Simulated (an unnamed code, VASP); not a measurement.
**AlB2P3: VASP beside the unnamed code**

```
Al B P
1.0
    -1.69780    1.69780    7.54013
     1.69780   -1.69780    7.54013
     1.69780    1.69780   -7.54013
Al B P
1 2 3
Direct
  0.00000 0.00000 0.00000
  0.67640 0.67640 0.00000
  0.32360 0.32360 0.00000
  0.60379 0.10379 0.50000
  0.25000 0.75000 0.50000
  0.89621 0.39621 0.50000
```

Alike in both runs: task relaxation of cell and atoms; functional PBE; k mesh 12 × 12 × 12; occupations gaussian, width 0.02 eV; no spin polarisation.

```csv
,VASP,unnamed code
version,VASP 6.6.1,unnamed code
potentials or method,"VASP PAW PBE potentials, release 64 (Al, B, P)","scalar-relativistic, plane waves, PAW"
plane-wave cutoff (eV),600,420
valence electrons in the cell,24,24
```

```csv
,VASP,unnamed code,unnamed code less VASP
"gap on the k mesh at the Fermi level, each at its own relaxed structure (eV)",0.62,0.63,+0.006
relaxed volume (Å³/atom),14.47,14.49,+0.020
relaxed length of the cell vector where the two differ most in proportion (Å),7.911,7.916,+0.0054
```

Time and hardware:

- unnamed code: 257 s of wall time on 1 thread of an Intel Xeon at 2.5 GHz (Skylake/Cascade Lake), started by `dft run input.yaml --threads 1 --pin off --max-ram 2560MiB --backend cpu --events-out ev --progress --plain --runs-dir out`.

Each time is that of a single run on a shared host, so it is rough. The unnamed code's time covers its whole relaxation, of 4 steps. The unnamed code was a development build.
